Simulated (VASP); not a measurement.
# CuSi16C16 (a cell with a defect) in VASP: notebook

CuSi16C16 (a cell with a defect) is run at these levels: PBE; tasks: single point.

All numbers are computed with VASP 6.6.1; they aren't measurements. Logs are shortened: lines on timing, memory, paths and dates and some standing lists are left out, and cuts for length are marked.

## Step 1: The cell of the first run

The cell holds a defect, 33 atoms: a = 6.188 Å, b = 6.188 Å, c = 10.129 Å, α = 90.00°, β = 90.00°, γ = 120.00°.

## Step 2: Single point, PBE

INCAR reads:

```
SYSTEM = CuSi16C16
  PREC = Accurate
  ENCUT = 520
  EDIFF = 1E-6
  ISMEAR = -1
  SIGMA = 0.01
  LREAL = Auto
  LASPH = .TRUE.
  NELM = 120
  ALGO = Normal
  ISIF = 2
  LWAVE = .FALSE.
  LCHARG = .FALSE.
  GGA = PE
  NELECT = 138.0
  NBANDS = 92
  GGA_COMPAT = .FALSE.
```

KPOINTS reads:

```
Automatic mesh
0
G
  1 1 1
  0 0 0
```

POSCAR reads:

```
CuSi16C16
1.0
    6.1879230300      0.0000000600      0.0000000000
   -3.0939615600      5.3588985100      0.0000000000
    0.0000000000      0.0000000000     10.1287833600
Si C Cu
16 16 1
Direct
    0.3341929292      0.1677546966      0.9434298015
    0.1665170896      0.3352446203      0.4378729542
    0.0206940779      0.0109963039      0.6807857832
    0.0010411564      0.0011803818      0.1925079726
    0.3266619795      0.6639962855      0.9479808895
    0.1665174674      0.8326378043      0.4378885710
    0.0007466598      0.5010077150      0.6876734519
    0.0007667609      0.5010512438      0.1945308907
    0.8379308354      0.1752410931      0.9479609044
    0.6691170875      0.3352463908      0.4378637001
    0.4908204361      0.0109390367      0.6807710147
    0.5006374296      0.0011841722      0.1925088872
    0.8379482638      0.6640038583      0.9479760847
    0.6673994882      0.8343912108      0.4392555721
    0.4908147405      0.4811752866      0.6807461524
    0.5006426567      0.5008122011      0.1925083363
    0.3341852963      0.1677457952      0.7523968650
    0.1673378383      0.3344570691      0.2506779585
    0.0022527731      0.0018203310      0.4981619492
    0.0021201184      0.0017090326      0.0034958440
    0.3204902684      0.6609003320      0.7480262262
    0.1673422891      0.8342158054      0.2506924936
    0.0006779133      0.5010249811      0.5007743810
    0.0008666215      0.5010803098      0.0077583953
    0.8409841615      0.1813176787      0.7481322656
    0.6675552675      0.3344643877      0.2506721055
    0.4999490908      0.0018301613      0.4981431871
    0.5002349943      0.0016973554      0.0034921243
    0.8409940592      0.6609242770      0.7480856428
    0.6674307153      0.8344010205      0.2512350965
    0.4999486047      0.4995092650      0.4981327717
    0.5002489962      0.4998630391      0.0034861843
   -0.3325622186     -0.1656877354      0.7956934906
```

Potentials or basis: VASP PAW PBE potentials, release 64 (Si, C, Cu).

Launch:

```bash
$ cat potpaw_PBE.64/Si/POTCAR potpaw_PBE.64/C/POTCAR potpaw_PBE.64/Cu/POTCAR > POTCAR
$ mpirun -np 1 vasp_gam > vasp.out
```

OUTCAR:

```text
SYSTEM = CuSi16C16
   PREC = Accurate
   ENCUT = 520
   EDIFF = 1E-6
   ISMEAR = -1
   LREAL = Auto
   LASPH = .TRUE.
   NELM = 120
   ISIF = 2
   GGA = PE
   NELECT = 138.0

 ion  position               nearest neighbor table
   1  0.334  0.168  0.943-  20 1.88  28 1.88  32 1.88  17 1.93  12 3.09  16 3.09   4 3.09   5 3.09
                             9 3.09  13 3.09  13 3.09   9 3.09   5 3.09  11 3.15   3 3.15  15 3.15
   2  0.167  0.335  0.438-  23 1.89  31 1.89  19 1.89  18 1.90  15 3.01   3 3.01   8 3.04   4 3.06
                            16 3.06   6 3.08  10 3.08   7 3.09  14 3.09  14 3.09  10 3.11   6 3.11
   3  0.021  0.011  0.681-  17 1.83  19 1.85  25 2.00  29 2.00  33 2.22  15 2.91  11 2.91   6 3.01
                             2 3.01  14 3.09   7 3.10   7 3.10   1 3.15
   4  0.001  0.001  0.193-  22 1.88  18 1.88  30 1.88  20 1.91   6 3.06   2 3.06  13 3.07   9 3.07
                            14 3.07   1 3.09  12 3.09  16 3.09   8 3.09   8 3.09  16 3.10  12 3.10
   5  0.327  0.664  0.948-  24 1.85  28 1.90  32 1.90  21 2.03  33 2.39  13 3.02   9 3.02   8 3.05
                            16 3.07  12 3.07   1 3.09   1 3.09
   6  0.167  0.833  0.438-  23 1.89  27 1.89  19 1.89  22 1.90   3 3.01  11 3.01   8 3.04   4 3.06
                            12 3.06   2 3.08  10 3.08   7 3.09  14 3.09  14 3.09  10 3.11   2 3.11
   7  0.001  0.501  0.688-  29 1.82  21 1.82  25 1.82  23 1.89   2 3.09   6 3.09  10 3.09  15 3.10
                             3 3.10  11 3.10  11 3.10  15 3.10   3 3.10
   8  0.001  0.501  0.195-  18 1.87  22 1.87  26 1.87  24 1.89   2 3.04  10 3.04   6 3.04  13 3.05
                             9 3.05   5 3.05   4 3.09  16 3.09  12 3.09  12 3.09  16 3.09   4 3.09
   9  0.838  0.175  0.948-  24 1.85  28 1.90  20 1.90  25 2.02  33 2.39   5 3.02  13 3.02   8 3.05
[... 19 lines left out ...]
  21  0.320  0.661  0.748-   7 1.82  33 1.92  11 2.00  15 2.00   5 2.03
  22  0.167  0.834  0.251-   8 1.87   4 1.88  12 1.88   6 1.90
  23  0.001  0.501  0.501-  10 1.89   6 1.89   2 1.89   7 1.89
  24  0.001  0.501  0.008-   5 1.85  13 1.85   9 1.85   8 1.89
  25  0.841  0.181  0.748-   7 1.82  33 1.92   3 2.00  11 2.00   9 2.02
  26  0.668  0.334  0.251-   8 1.87  16 1.88  12 1.88  10 1.90
  27  0.500  0.002  0.498-  11 1.85   6 1.89  10 1.89  14 1.89
  28  0.500  0.002  0.003-   1 1.88   5 1.90   9 1.90  12 1.91
  29  0.841  0.661  0.748-   7 1.82  33 1.92   3 2.00  15 2.00  13 2.02
  30  0.667  0.834  0.251-  12 1.88  16 1.88   4 1.88  14 1.90
  31  0.500  0.500  0.498-  15 1.85   2 1.89  10 1.89  14 1.89
  32  0.500  0.500  0.003-   1 1.88  13 1.90   5 1.90  16 1.91
  33  0.667  0.834  0.796-  29 1.92  21 1.92  25 1.92  15 2.22   3 2.22  11 2.22   5 2.39  13 2.39
                             9 2.39

  LATTYP: Found a hexagonal cell.
 ALAT       =     6.1879230300
 C/A-ratio  =     1.6368631786

  Lattice vectors:

 A1 = (   6.1879230300,   0.0000000600,   0.0000000000)
 A2 = (  -3.0939615600,   5.3588985100,   0.0000000000)
 A3 = (   0.0000000000,   0.0000000000,  10.1287833600)

Analysis of symmetry for initial positions (statically):
=====================================================================
 Subroutine PRICEL returns:
 Original cell was already a primitive cell.

 Routine SETGRP: Setting up the symmetry group for a
 hexagonal supercell.

 Subroutine GETGRP returns: Found  1 space group operations
 (whereof  1 operations were pure point group operations)
 out of a pool of 24 trial point group operations.

The static configuration has the point symmetry C_1 .

Analysis of symmetry for dynamics (positions and initial velocities):
=====================================================================
 Subroutine PRICEL returns:
 Original cell was already a primitive cell.

 Routine SETGRP: Setting up the symmetry group for a
 hexagonal supercell.

 Subroutine GETGRP returns: Found  1 space group operations
 (whereof  1 operations were pure point group operations)
 out of a pool of 24 trial point group operations.

The dynamic configuration has the point symmetry C_1 .

 Subroutine INISYM returns: Found  1 space group operations
 (whereof  1 operations are pure point group operations),
 and found     1 'primitive' translations

----------------------------------------------------------------------------------------

                                     Primitive cell

  volume of cell :     335.8750

  direct lattice vectors                    reciprocal lattice vectors
     6.187923030  0.000000060  0.000000000     0.161605112  0.093302757  0.000000000
    -3.093961560  5.358898510  0.000000000    -0.000000002  0.186605511  0.000000000
     0.000000000  0.000000000 10.128783360     0.000000000  0.000000000  0.098728541

[... 75 lines left out ...]

 KPOINTS: Automatic mesh

Automatic generation of k-mesh.
 Grid dimensions read from file:
 generate k-points for:    1    1    1

 Generating k-lattice:

  Cartesian coordinates                     Fractional coordinates (reciprocal lattice)
     0.161605112  0.093302757  0.000000000     1.000000000  0.000000000  0.000000000
    -0.000000002  0.186605511  0.000000000     0.000000000  1.000000000  0.000000000
     0.000000000  0.000000000  0.098728541     0.000000000  0.000000000  1.000000000

  Length of vectors
     0.186605511  0.186605511  0.098728541

  Shift w.r.t. Gamma in fractional coordinates (k-lattice)
     0.000000000  0.000000000  0.000000000

 Subroutine IBZKPT returns following result:
 ===========================================

 Found      1 irreducible k-points:

 Following reciprocal coordinates:
            Coordinates               Weight
  0.000000  0.000000  0.000000      1.000000
   k-points           NKPTS =      1   k-points in BZ     NKDIM =      1   number of bands    NBANDS=     92
   number of dos      NEDOS =    301   number of ions     NIONS =     33
   total plane-waves  NPLWV = 184320
   dimension x,y,z NGX =    48 NGY =   48 NGZ =   80
   dimension x,y,z NGXF=    96 NGYF=   96 NGZF=  160
   ions per type =              16  16   1
   NGX,Y,Z   is equivalent  to a cutoff of  12.90, 12.90, 13.13 a.u.
   NGXF,Y,Z  is equivalent  to a cutoff of  25.79, 25.79, 26.26 a.u.
 SYSTEM =  CuSi16C16
   PREC   = accura    normal or accurate (medium, high low for compatibility)
   ISTART =      0    job   : 0-new  1-cont  2-samecut
   ICHARG =      2    charge: 1-file 2-atom 10-const
   ISPIN  =      1    spin polarized calculation?
   LNONCOLLINEAR =      F non collinear calculations
   LSORBIT =      F    spin-orbit coupling
   LASPH  =      T    aspherical Exc in radial PAW
   ENCUT  =  520.0 eV  38.22 Ry    6.18 a.u.  11.51 11.51 18.83*2*pi/ulx,y,z
   NELM   =    120;   NELMIN=  2; NELMDL= -5     # of ELM steps
   EDIFF  = 0.1E-05   stopping-criterion for ELM
   LREAL  =      T    real-space projection
   EDIFFG = 0.1E-04   stopping-criterion for IOM
   NSW    =      0    number of steps for IOM
   IBRION =     -1    ionic relax: 0-MD 1-quasi-New 2-CG
   NFREE  =      0    steps in history (QN), initial steepest desc. (CG)
   ISIF   =      2    stress and relaxation
   ISYM   =      2    0-nonsym 1-usesym 2-fastsym
   POTIM  = 0.5000    time-step for ionic-motion
   TEBEG  =    0.0;   TEEND  =   0.0 temperature during run
   PSTRESS=    0.0 pullay stress
   NELECT =     138.0000    total number of electrons
   NUPDOWN=      -1.0000    fix difference up-down
   EMIN   =  10.00;   EMAX   =-10.00  energy-range for DOS
   EFERMI =   0.00;   METHOD = LEGACY
   ISMEAR =    -1;   SIGMA  =   0.01  broadening in eV -4-tet -1-fermi 0-gaus
   EFERMI_NEDOS =   21; number of points for ismear=-14 and -15
   IALGO  =     38    algorithm
   IMIX   =      4    mixing-type and parameters
     AMIX     =   0.40;   BMIX     =  1.00
     AMIX_MAG =   1.60;   BMIX_MAG =  1.00
  volume/ion in A,a.u.               =      10.18        68.68
  Fermi-wavevector in a.u.,A,eV,Ry     =   1.217051  2.299892 20.153114  1.481212
  Thomas-Fermi vector in A             =   2.352384
   LORBIT       =      0    0 simple, 1 ext, 2 COOP (PROOUT), +10 PAW based schemes
   GGA     = PE    functional components
   LHFCALC =     F    Hartree Fock is set to
   AEXX    =    0.0000 exact exchange contribution
   IVDW    =     0    specifies the selected vdW correction
   LEPSILON=     F    determine dielectric tensor
   LRPA    =     F    only Hartree local field effects (RPA)
 non-spin polarized calculation
  energy-cutoff  :      520.00
  volume of cell :      335.88
 maximum number of plane-waves:      4519
 NGX is ok and might be reduce to    48

 number of electron     137.9999998 magnetization

 Free energy of the ion-electron system (eV)
  ---------------------------------------------------
  ext. energy  EPLUGINS =         0.00000000
  ---------------------------------------------------
  free energy    TOTEN  =      -229.19896711 eV

  energy without entropy =     -229.19896711  energy(sigma->0) =     -229.19896711

 E-fermi :   9.0099     XC(G=0): -11.3939

 val. band max:        8.7095076387   @ k =   0.0000   0.0000   0.0000
 cond. band min:      10.0927267651   @ k =   0.0000   0.0000   0.0000
 fundamental gap:      1.3832191264
 Fermi energy:         9.0098854332

 k-point     1 :       0.0000    0.0000    0.0000
  band No.  band energies     occupation
      1      -7.0318      2.00000
      2      -5.8200      2.00000
      3      -5.7624      2.00000
      4      -3.6358      2.00000
      5      -3.5801      2.00000
      6      -3.5794      2.00000
[... 73 lines left out ...]
     80      13.0031      0.00000
     81      13.0042      0.00000
 [bands above 81 left out]

------------------------ aborting loop because EDIFF is reached ----------------------------------------

  FORCE on cell =-STRESS in cart. coord.  units (eV):
  Direction    XX          YY          ZZ          XY          YZ          ZX
  --------------------------------------------------------------------------------------
  -------------------------------------------------------------------------------------
  Total       20.9453490     20.9114419    -12.9067092     -0.0058283      0.0088509      0.0029139
  in kB       99.9126468     99.7509043    -61.5670561     -0.0278017      0.0422204      0.0139000
  external PRESSURE =      46.0321650 kB  Pullay stress =       0.0000000 kB

 VOLUME and BASIS-vectors are now :
 -----------------------------------------------------------------------------
  energy-cutoff  :      520.00
  volume of cell :      335.88
      direct lattice vectors                 reciprocal lattice vectors
     6.187923030  0.000000060  0.000000000     0.161605112  0.093302757  0.000000000
    -3.093961560  5.358898510  0.000000000    -0.000000002  0.186605511  0.000000000
     0.000000000  0.000000000 10.128783360     0.000000000  0.000000000  0.098728541

 POSITION                                       TOTAL-FORCE (eV/Angst)
 -----------------------------------------------------------------------------------
      1.54893      0.89898      9.55580         0.001353      0.002992     -0.002254
     -0.00684      1.79654      4.43512         0.001845     -0.000753      0.001347
      0.09403      0.05893      6.89553        -0.004089     -0.003497      0.011910
      0.00279      0.00633      1.94987        -0.004630     -0.001651      0.000683
     -0.03302      3.55829      9.60189         0.001935      0.000557     -0.000557
     -1.54575      4.46202      4.43528        -0.001019      0.004256      0.001931
[... 25 lines left out ...]
      1.54895      2.67872      0.03531        -0.003460     -0.000066     -0.006856
      1.54872      4.47099      8.05941        -0.001478      0.002181      0.038372
 -----------------------------------------------------------------------------------
    total drift:                               -0.014619     -0.037027      0.032308

  FREE ENERGIE OF THE ION-ELECTRON SYSTEM (eV)
  ---------------------------------------------------
  free  energy   TOTEN  =      -229.1989671053 eV

  energy  without entropy=     -229.1989671053  energy(sigma->0) =     -229.19896711
```

Wall time 1.8 min (1 thread of Intel Xeon (Emerald Rapids), shared host); peak memory 0.4 GiB.

Results:

| Quantity | Value |
| --- | --- |
| Free energy | -229.1990 eV |
| Largest force | 0.038 eV/Å |

Forces on the atoms (eV/Å):
```
Si   0.001  0.003 -0.002
Si   0.002 -0.001  0.001
Si  -0.004 -0.003  0.012
Si  -0.005 -0.002  0.001
Si   0.002  0.001 -0.001
Si  -0.001  0.004  0.002
Si   0.002  0.000  0.011
Si  -0.001  0.001 -0.003
Si   0.003  0.004  0.002
Si  -0.003  0.000  0.001
Si   0.007  0.000  0.010
Si   0.003 -0.002  0.001
Si   0.002  0.000  0.000
Si  -0.001 -0.001  0.003
Si   0.003  0.006  0.013
Si   0.000  0.004  0.000
C   -0.002 -0.002 -0.012
C    0.003 -0.005 -0.001
C   -0.003 -0.003 -0.004
C   -0.003 -0.005 -0.019
C   -0.027 -0.010 -0.008
C    0.000  0.000 -0.002
C    0.004 -0.002  0.002
C   -0.005  0.002  0.010
C   -0.003  0.031 -0.010
C   -0.001 -0.005 -0.002
C    0.007 -0.006 -0.004
C   -0.001 -0.003 -0.019
C    0.021 -0.010 -0.009
C    0.003 -0.005 -0.006
C    0.000  0.007  0.003
C   -0.003  0.000 -0.007
Cu  -0.001  0.002  0.038
```

Caveat: the k points lie up to 1.17 Å⁻¹ apart, too coarse for converged energies, forces and pressures; the cell carries a net charge on a neutralising background, which shifts energy and pressure; the cell is charged against a uniform background, so pressure and absolute levels hang on convention.

## Step 3: Single point, PBE, collinear spin

INCAR reads:

```
PREC = Accurate ; ENCUT = 520
EDIFF = 1E-6 ; ISMEAR = -1
SIGMA = 0.01 ; LREAL = Auto
LASPH = True ; NELM = 200
ALGO = Normal ; ISIF = 2
LWAVE = False ; LCHARG = False
ISPIN = 2 ; MAGMOM = 0.01 0 0 0 0.01 0 0 0 0.01 0 0.01 0.01 0.01 0 0 0 0 0.01 0 0 0 0 0 0 0 0 0.03 0.06 0.02 0 0 0 0.01
LORBIT = 11 ; NUPDOWN = 1.0
LMAXMIX = 4 ; GGA = PE
NBANDS = 96 ; GGA_COMPAT = False
```

KPOINTS reads:

```
Automatic mesh
0
Gamma
  1 1 1
```

POSCAR reads:

```
CuSi16C16
1.0
    6.1879230296      0.0000000560      0.0000000000
   -3.0939615633      5.3588985123      0.0000000000
    0.0000000000      0.0000000000     10.1287833600
Si C Cu
16 16 1
Direct
    0.3356803581      0.1650652410      0.9467452977
    0.1667442479      0.3339713787      0.4387076924
   -0.0097734271     -0.0189889952      0.6810474331
   -0.0016803140     -0.0029186255      0.1906543099
    0.3356428581      0.6718118641      0.9467446788
    0.1688208833      0.8350004724      0.4369491795
   -0.0097289560      0.5104500808      0.6810598121
   -0.0017115383      0.5023996509      0.1906661878
    0.8289342354      0.1650650847      0.9467488387
    0.6657044567      0.3319081346      0.4369547248
    0.5000767434      0.0006458378      0.6877394315
    0.5000904260      0.0006511059      0.1945188026
    0.8334176100      0.6673037157      0.9482789505
    0.6657196946      0.8350183872      0.4369557988
    0.5197050708      0.5105109494      0.6810528125
    0.5036294574      0.5024192227      0.1906565602
    0.3411628121      0.1596494150      0.7479855758
    0.1667379651      0.3339616031      0.2504386155
   -0.0007815973     -0.0011101187      0.4979475324
   -0.0010585112     -0.0016854375      0.0034523167
    0.3410364307      0.6827081197      0.7480121160
    0.1676116876      0.8343779354      0.2510832962
   -0.0008034472      0.5015071496      0.4979576333
   -0.0010919730      0.5017847376      0.0034676558
    0.8180153635      0.1596192644      0.7479905616
    0.6663022488      0.3331253741      0.2510924537
    0.5000816699      0.0006446524      0.4997539948
    0.5001042987      0.0006443260      0.0082663627
    0.8334122090      0.6673037436      0.7530731308
    0.6663333773      0.8344198976      0.2510871072
    0.5018246396      0.5015296530      0.4979538004
    0.5023959744      0.5018077938      0.0034508113
    0.1667527745      0.3339396546      0.7939949487
```

Potentials or basis: VASP PAW PBE potentials, release 64 (Si, C, Cu).

Launch:

```bash
$ cat potpaw_PBE.64/Si/POTCAR potpaw_PBE.64/C/POTCAR potpaw_PBE.64/Cu/POTCAR > POTCAR
$ mpirun -np 1 vasp_gam > vasp.out
```

Wall time 2.6 min (1 thread of Intel Xeon 8481C, shared host); peak memory 0.55 GiB.

The run converged. Its results:

```
Free energy                                           : -219.2293 eV
Pressure                                              : 10.4 GPa
Largest force                                         : 0.047 eV/Å
Net moment                                            : 1.00 μB per cell
Site moments                                          : Si +0.01, +0.00 (each value once); C +0.00, +0.01, -0.00, +0.03, +0.05 (each value once); Cu +0.09 μB
Valence electrons inside the program's atomic spheres : Si 1.64, 1.67, 1.66, 1.65 (each value once); C 2.54, 2.56, 2.58, 2.57, 2.59, 2.61, 2.62 (each value once); Cu 10.66
```

Forces in eV/Å, atoms in the order of the input:
```
Si  -0.004  0.004 -0.004
Si   0.000 -0.001  0.015
Si   0.005  0.009  0.003
Si  -0.002 -0.010 -0.001
Si   0.001 -0.006 -0.002
Si  -0.001  0.000  0.004
Si   0.004 -0.003  0.001
Si  -0.009  0.007 -0.002
Si   0.004  0.003 -0.002
Si   0.000  0.003  0.004
Si  -0.001  0.000  0.012
Si   0.000  0.000  0.013
Si  -0.001  0.000  0.014
Si  -0.001  0.001  0.002
Si  -0.005 -0.008  0.003
Si   0.007  0.008 -0.002
C    0.022 -0.015 -0.010
C    0.000 -0.002 -0.008
C   -0.003  0.006  0.005
C    0.001  0.009 -0.018
C    0.004  0.033 -0.010
C    0.000 -0.001 -0.007
C    0.005  0.000 -0.002
C    0.005 -0.004 -0.022
C   -0.026 -0.017 -0.011
C   -0.001 -0.005 -0.003
C    0.002 -0.003 -0.001
C   -0.002  0.002  0.008
C   -0.002  0.001 -0.002
C    0.004 -0.006 -0.007
C   -0.001  0.000  0.002
C   -0.004 -0.006 -0.021
Cu  -0.001  0.001  0.047
```

Stress tensor (GPa, compression positive):
```
15.26  0.00  0.00
 0.00 15.25  0.00
 0.00  0.00  0.71
```

Caveat: the k points lie up to 1.17 Å⁻¹ apart, too coarse for converged energies, forces and pressures; the total moment is fixed, so each spin has its own Fermi level and the state may be an excited one.

(Part 1 of 2 ends here.)
